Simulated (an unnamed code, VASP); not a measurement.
# SiPb: VASP beside the unnamed code

```
Pb Si
1.0
     0.00000    2.96934    2.96934
     2.96934    0.00000    2.96934
     2.96934    2.96934    0.00000
Pb Si
1 1
Direct
  0.00000 0.00000 0.00000
  0.50000 0.50000 0.50000
```

Change from the starting cell: volume scaled by 1.04.

Alike in both runs: task single point; functional PBE; k mesh 13 × 13 × 13; occupations fermi-dirac, width 0.05 eV; no spin polarisation.

```csv
,VASP,unnamed code
version,VASP 6.6.1,unnamed code
potentials or method,"VASP PAW PBE potentials, release 64 (Pb_d, Si), cutoff 520 eV","all-electron LAPW, scalar-relativistic"
```

VASP gave:

- pressure (GPa): -1.9

Q: Estimate the unnamed code's values.

A: Pressure (GPa): -1.8.

The unnamed code ran all-electron here, and VASP with PAW potentials.

Neither program's run includes spin-orbit coupling.

Run times:

|  | VASP | unnamed code |
| --- | --- | --- |
| wall time | not given | 16 s |
| run on | 1 core | 1 thread |
| processor | Intel Xeon 6975P-C (Granite Rapids) | not recorded |
| launch command | `mpirun -np 1 vasp_std > vasp.out` | `dft run input.yaml --threads 1 --pin off --max-ram 2048MiB --backend cpu --events-out ev --progress --plain --runs-dir out` |

Each run was timed once on a host shared with other jobs, which can slow it. A time includes anything else that the run computed. The unnamed code was a development build. These times show the scale of the cost.
